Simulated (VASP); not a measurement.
# B in VASP: a series of runs, part 2 of 2

VASP 6.6.1. The steps go on from the part before.

### Step 4. Single point, PBE

This run uses another cell than the first one, of 8.43 Å³/atom.

Contents of INCAR:

```
PREC = Accurate
ENCUT = 500
EDIFF = 1E-6
ISMEAR = 0
SIGMA = 0.1
LREAL = False
LASPH = True
NELM = 120
ALGO = Normal
ISIF = 2
LWAVE = False
LCHARG = False
GGA = PE
NBANDS = 8
GGA_COMPAT = False
```

Contents of KPOINTS:

```
Automatic mesh
0
Gamma
  10 10 6
```

Contents of POSCAR:

```
B
1.0
    1.5268140700      0.0000000000      0.0000000000
    0.0000000000      1.7153863300      0.0000000000
    0.0000000000      0.0000000000      3.2189183900
B
1
Direct
    0.5000000000      0.5000000000      0.5000000000
```

Potentials or basis: VASP PAW PBE potentials, release 64 (B).

On the command line:

```console
$ cat potpaw_PBE.64/B/POTCAR > POTCAR
$ mpirun -np 1 vasp_std > vasp.out
```

OUTCAR:

```text
PREC = Accurate
   ENCUT = 500
   EDIFF = 1E-6
   ISMEAR = 0
   LREAL = False
   LASPH = True
   NELM = 120
   ISIF = 2
   GGA = PE

 ion  position               nearest neighbor table
   1  0.500  0.500  0.500-

  LATTYP: Found a simple orthorhombic cell.
 ALAT       =     1.5268140700
 B/A-ratio  =     1.1235070227
 C/A-ratio  =     2.1082582701

  Lattice vectors:

 A1 = (   1.5268140700,   0.0000000000,   0.0000000000)
 A2 = (   0.0000000000,   1.7153863300,   0.0000000000)
 A3 = (   0.0000000000,   0.0000000000,   3.2189183900)

Analysis of symmetry for initial positions (statically):
=====================================================================
 Subroutine PRICEL returns:
 Original cell was already a primitive cell.

 Routine SETGRP: Setting up the symmetry group for a
 simple orthorhombic supercell.

 Subroutine GETGRP returns: Found  8 space group operations
 (whereof  8 operations were pure point group operations)
 out of a pool of  8 trial point group operations.

The static configuration has the point symmetry D_2h.

Analysis of symmetry for dynamics (positions and initial velocities):
=====================================================================
 Subroutine PRICEL returns:
 Original cell was already a primitive cell.

 Routine SETGRP: Setting up the symmetry group for a
 simple orthorhombic supercell.

 Subroutine GETGRP returns: Found  8 space group operations
 (whereof  8 operations were pure point group operations)
 out of a pool of  8 trial point group operations.

The dynamic configuration has the point symmetry D_2h.

 Subroutine INISYM returns: Found  8 space group operations
 (whereof  8 operations are pure point group operations),
 and found     1 'primitive' translations

----------------------------------------------------------------------------------------

[... 110 lines left out ...]
     AMIX_MAG =   1.60;   BMIX_MAG =  1.00
  volume/ion in A,a.u.               =       8.43        56.89
  Fermi-wavevector in a.u.,A,eV,Ry     =   1.160101  2.192273 18.311196  1.345835
  Thomas-Fermi vector in A             =   2.296687
   LORBIT       =      0    0 simple, 1 ext, 2 COOP (PROOUT), +10 PAW based schemes
   GGA     = PE    functional components
   LHFCALC =     F    Hartree Fock is set to
   AEXX    =    0.0000 exact exchange contribution
   IVDW    =     0    specifies the selected vdW correction
   LEPSILON=     F    determine dielectric tensor
   LRPA    =     F    only Hartree local field effects (RPA)
 non-spin polarized calculation
 Gauss-broadening in eV      SIGMA  =   0.10
  energy-cutoff  :      500.00
  volume of cell :        8.43
 maximum number of plane-waves:       222
 NGX is ok and might be reduce to    12

 number of electron       3.0000000 magnetization

 Free energy of the ion-electron system (eV)
  ---------------------------------------------------
  ext. energy  EPLUGINS =         0.00000000
  ---------------------------------------------------
  free energy    TOTEN  =        -5.02619943 eV

  energy without entropy =       -5.02463176  energy(sigma->0) =       -5.02541559

 E-fermi :   4.9526     XC(G=0): -10.6912

 val. band max:        4.9440399981   @ k =   0.3000   0.0000   0.1667
 cond. band min:       4.9961075613   @ k =   0.4000   0.5000   0.5000
 fundamental gap:      0.0520675633
 Fermi energy:         4.9525972463

 k-point     1 :       0.0000    0.0000    0.0000
  band No.  band energies     occupation
      1     -10.7045      2.00000
      2       0.6604      2.00000
      3       9.6679      0.00000
      4      22.5743      0.00000
      5      32.3667      0.00000
      6      37.7955      0.00000
      7      39.4734      0.00000
      8      47.2873      0.00000
[... 243 lines left out ...]
 k-point    24 :       0.5000    0.3000    0.0000
  band No.  band energies     occupation
      1       0.5456      2.00000
      2       6.8817      0.00000
      3      16.0852      0.00000
      4      22.1881      0.00000
      5      24.1442      0.00000
      6      25.9267      0.00000
      7      29.6791      0.00000
      8      33.6279      0.00000

 [... further k-points ...]

------------------------ aborting loop because EDIFF is reached ----------------------------------------

  FORCE on cell =-STRESS in cart. coord.  units (eV):
  Direction    XX          YY          ZZ          XY          YZ          ZX
  --------------------------------------------------------------------------------------
  -------------------------------------------------------------------------------------
  Total        2.0936192      4.2048061      0.0186165      0.0000000      0.0000000      0.0000000
  in kB      397.8782694    799.0951361      3.5379386      0.0000000      0.0000000      0.0000000
  external PRESSURE =     400.1704480 kB  Pullay stress =       0.0000000 kB

 VOLUME and BASIS-vectors are now :
 -----------------------------------------------------------------------------
  energy-cutoff  :      500.00
  volume of cell :        8.43
      direct lattice vectors                 reciprocal lattice vectors
     1.526814070  0.000000000  0.000000000     0.654958596  0.000000000  0.000000000
     0.000000000  1.715386330  0.000000000     0.000000000  0.582959059  0.000000000
     0.000000000  0.000000000  3.218918390     0.000000000  0.000000000  0.310663359

 POSITION                                       TOTAL-FORCE (eV/Angst)
 -----------------------------------------------------------------------------------
      0.76341      0.85769      1.60946         0.000000      0.000000      0.000000
 -----------------------------------------------------------------------------------
    total drift:                                0.000000      0.000000      0.000000

  FREE ENERGIE OF THE ION-ELECTRON SYSTEM (eV)
  ---------------------------------------------------
  free  energy   TOTEN  =        -5.0261994297 eV

  energy  without entropy=       -5.0246317554  energy(sigma->0) =       -5.02541559
```

Run time: 3.5 s. Hardware: 1 thread of Intel Xeon 8481C, shared host; peak memory 0.11 GiB.

What came out:

- Free energy: -5.0262 eV
- Pressure: 40.0 GPa
- Band gap on the k mesh: zero (an odd number of electrons rules out a gap without spin polarisation)

Stress tensor (GPa, compression positive):
```
39.79  0.00  0.00
 0.00 79.91  0.00
 0.00  0.00  0.35
```

Levels at points of the mesh, in eV from the Fermi level:
```
           k point  band 1  band 2  band 3  band 4  band 5  band 6  band 7
(0.00, 0.00, 0.00)  -15.66   -4.29    4.72   17.62   27.41   32.84   34.52
(0.50, 0.00, 0.00)   -8.07    1.29    7.54   16.50   18.48   21.23   25.38
(0.00, 0.50, 0.00)   -9.06   -2.76    4.00   13.98   15.78   17.61   31.44
(0.50, 0.50, 0.00)   -1.05    2.15   12.84   14.37   16.39   27.07   28.55
(0.00, 0.00, 0.50)  -14.83   -7.84   13.88   17.70   20.20   27.46   33.65
(0.50, 0.00, 0.50)   -7.85    2.32    5.21   11.07   25.42   26.87   32.58
(0.00, 0.50, 0.50)   -8.78   -1.78    1.63    8.25   23.74   30.80   31.46
(0.50, 0.50, 0.50)   -0.93    2.32   13.03   13.45   18.28   22.41   23.43
```

Caveat: the k points lie up to 0.41 Å⁻¹ apart, too coarse for converged energies and pressures of a metal; an odd number of electrons without spin polarisation forces a metal; a magnetic or distorted state may lie lower.

### Step 5. Relaxation of cell and atoms, PBE

Contents of INCAR:

```
PREC = Accurate
ENCUT = 500
EDIFF = 1E-7
ISMEAR = 0
SIGMA = 0.1
LREAL = F
LASPH = T
NELM = 120
ALGO = Normal
ISIF = 3
LWAVE = F
LCHARG = F
GGA = PE
IBRION = 2
NSW = 100
EDIFFG = -0.01
GGA_COMPAT = F
NELMIN = 4
```

Contents of KPOINTS:

```
Automatic mesh
0
Gamma
  24 24 34
```

Contents of POSCAR:

```
B
1.0
    2.3464338832      0.0000000000      0.0000000000
    0.0000000000      2.3464338832      0.0000000000
    0.0000000000      0.0000000000      1.5864615838
B
1
Direct
    0.5000000000      0.5000000000      0.5000000000
```

On the command line:

```console
$ cat potpaw_PBE.64/B/POTCAR > POTCAR
$ mpirun -np 1 vasp_std > vasp.out
```

Run time: 61 s. Hardware: 1 thread of Intel Xeon 8481C, shared host; peak memory 0.17 GiB.

Results (log left out):

```
Free energy                           : -5.6501 eV
Relaxed volume                        : 8.73 Å³/atom
Relaxed cell                          : a = 2.346 Å, b = 2.346 Å, c = 1.586 Å, α = 90.00°, β = 90.00°, γ = 90.00°
Space group after relaxing (to 0.1 Å) : P4/mmm (No. 123)
Energy gained by relaxing             : 0.0 meV/atom
Ionic steps                           : 3
Pressure after relaxing               : 0.0 GPa
Band gap on the k mesh                : zero (an odd number of electrons rules out a gap without spin polarisation)
```

Stress tensor (GPa, compression positive):
```
-0.06  0.00  0.00
 0.00 -0.06  0.00
 0.00  0.00  0.03
```

Final structure:
```yaml
crystal:
  lattice:
    - [2.34628, 0.00000, 0.00000]
    - [0.00000, 2.34628, 0.00000]
    - [0.00000, 0.00000, 1.58556]
  atoms:
    - { symbol: B, position: [0.50000, 0.50000, 0.50000] }
```

Levels at points of the mesh, in eV from the Fermi level:
| k point | band 1 | band 2 | band 3 | band 4 | band 5 |
| --- | --- | --- | --- | --- | --- |
| (0.00, 0.00, 0.00) | -13.92 | 4.49 | 4.49 | 14.34 | 15.46 |
| (0.50, 0.00, 0.00) | -9.18 | -7.37 | 6.33 | 19.93 | 19.98 |
| (0.50, 0.50, 0.00) | -4.34 | -4.13 | -4.13 | 5.15 | 27.80 |
| (0.00, 0.00, 0.50) | -5.89 | 1.48 | 13.63 | 13.63 | 21.43 |
| (0.50, 0.00, 0.50) | -3.86 | 4.34 | 7.07 | 10.85 | 14.86 |
| (0.50, 0.50, 0.50) | -2.18 | 6.76 | 6.76 | 13.70 | 15.26 |

Caveat: an odd number of electrons without spin polarisation forces a metal; a magnetic or distorted state may lie lower.

### Step 6. Overview

| task | cell | k mesh | gap on the mesh (eV) | pressure (GPa) |
| --- | --- | --- | --- | --- |
| single point | a = 2.346, b = 2.346, c = 1.586 Å, 1 atom | 24 × 24 × 34 | none | -0.1 |
| single point | a = 1.527, b = 1.715, c = 3.219 Å, 1 atom | 10 × 10 × 6 | none | 40.0 |
| relaxation of cell and atoms | relaxed from a = 2.346, b = 2.346, c = 1.586 Å, 1 atom | 24 × 24 × 34 | none | 0.0 |

Alike in all rows: level PBE; potentials or basis VASP PAW PBE potentials, release 64 (B); no spin polarisation; cutoff (eV) 500; smearing gaussian 0.1 eV.

Caveats: some runs use coarse meshes; an odd number of electrons without spin polarisation forces a metal; a magnetic or distorted state may lie lower.

Absolute energies hang on the potentials; compare differences alone.

The gap in the log of VASP goes by the Fermi energy; the results here count the filled bands.